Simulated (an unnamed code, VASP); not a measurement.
Two plane-wave programs on Na

```
Na
1.0
     3.52559    0.00000    0.00000
    -1.76280    3.05325    0.00000
     0.00000    0.00000   11.44473
Na
4
Cartesian
  0.0000 0.0000 0.0000
  0.0000 0.0000 5.7224
  0.0000 2.0355 2.8612
  1.7628 1.0178 8.5835
```

Alike in both runs: task single point; functional LDA; k mesh 11 × 11 × 3; occupations fermi-dirac, width 0.1 eV; no spin polarisation.

|  | VASP | unnamed code |
| --- | --- | --- |
| version | VASP 6.6.1 | unnamed code |
| potentials or method | VASP PAW LDA potentials, release 64 (Na_pv) | plane waves (420 eV) with PAW, scalar-relativistic |
| plane-wave cutoff (eV) | 520 | 420 |
| valence electrons in the cell | 28 | 36 |

|  | VASP | unnamed code | unnamed code less VASP |
| --- | --- | --- | --- |
| pressure (GPa) | 0.9 | 0.9 | +0.01 |
| traceless stress, the component that is largest in VASP (GPa) | 0.21 | 0.21 | -0.001 |

The unnamed code warns that its potentials were made for another functional, while VASP's fit it. LDA's correlation is that of Perdew and Zunger in VASP and of Perdew and Wang (1992) in the unnamed code. VASP's potentials hold 28 valence electrons a cell and the unnamed code's 36, so a difference there can come from the potentials and not from the codes.

Run times:

|  | VASP | unnamed code |
| --- | --- | --- |
| wall time | not given | 1.3 s |
| run on | 1 core | 2 threads |
| processor | Intel Xeon 8259CL | Arm Neoverse V2 |
| launch command | `mpirun -np 1 vasp_std > vasp.out` | not recorded |

Each time is that of a single run on a host shared with other jobs, which can slow it. A time includes anything else that the run computed. The unnamed code was a development build.
